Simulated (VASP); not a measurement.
Wanted: the native input for a VASP 6.6.1 run.

```
Task                   : relaxation of cell and atoms
Functional             : PBE
Potentials or basis    : VASP PAW PBE potentials, release 64 (C, O)
Cutoff                 : 600 eV
k mesh                 : 6 × 6 × 6
Occupations            : gaussian, width 0.1 eV
Spin                   : no spin polarisation
Dipole correction      : no
Further INCAR settings : ALGO = Normal; EDIFF = 1e-07; IBRION = 2; EDIFFG = -0.04; NSW = 90; ISIF = 3
```

The structure of CO lies in POSCAR:

```
CO
1.0
    2.6439171014      0.0000000000      0.0000000000
   -1.3219585507      2.2896993753      0.0000000000
    0.0000000000      0.0000000000      2.5843615858
C O
1 1
Direct
    0.6666666667      0.3333333333      0.0000000000
    0.0000000000      0.0000000000      0.5000000000
```

One way to write it, as run:

INCAR

```
PREC = Accurate ; ENCUT = 600
EDIFF = 1E-7 ; ISMEAR = 0
SIGMA = 0.1 ; LREAL = F
LASPH = T ; NELM = 120
ALGO = Normal ; ISIF = 3
LWAVE = F ; LCHARG = F
GGA = PE ; IBRION = 2
NSW = 90 ; EDIFFG = -0.04
GGA_COMPAT = F ; NELMIN = 4
```

KPOINTS

```
regular mesh
0
Gamma
  6 6 6
```

Potentials or basis: VASP PAW PBE potentials, release 64 (C, O).

Command:

```bash
$ cat potpaw_PBE.64/C/POTCAR potpaw_PBE.64/O/POTCAR > POTCAR
$ mpirun -np 1 vasp_std > vasp.out
```

Results of the run:

- Relaxed volume: 8.02 Å³/atom
- Relaxed cell: a = 2.677 Å, b = 2.677 Å, c = 2.585 Å, α = 90.00°, β = 90.00°, γ = 120.00°
- Space group after relaxing (to 0.1 Å): P-6m2 (No. 187)
- Energy gained by relaxing: 1.9 meV/atom
- Ionic steps: 4
- Pressure after relaxing: -0.2 GPa
- Band gap on the k mesh: zero (bands 5 and 6 overlap by 2.87 eV)

Caveat: the k points lie up to 0.45 Å⁻¹ apart in the final cell, too coarse for converged energies and pressures of a metal.

Run time: 14 s on 1 thread of Intel(R) Xeon(R) Processor (Emerald Rapids) (shared host), peak memory 0.13 GiB.
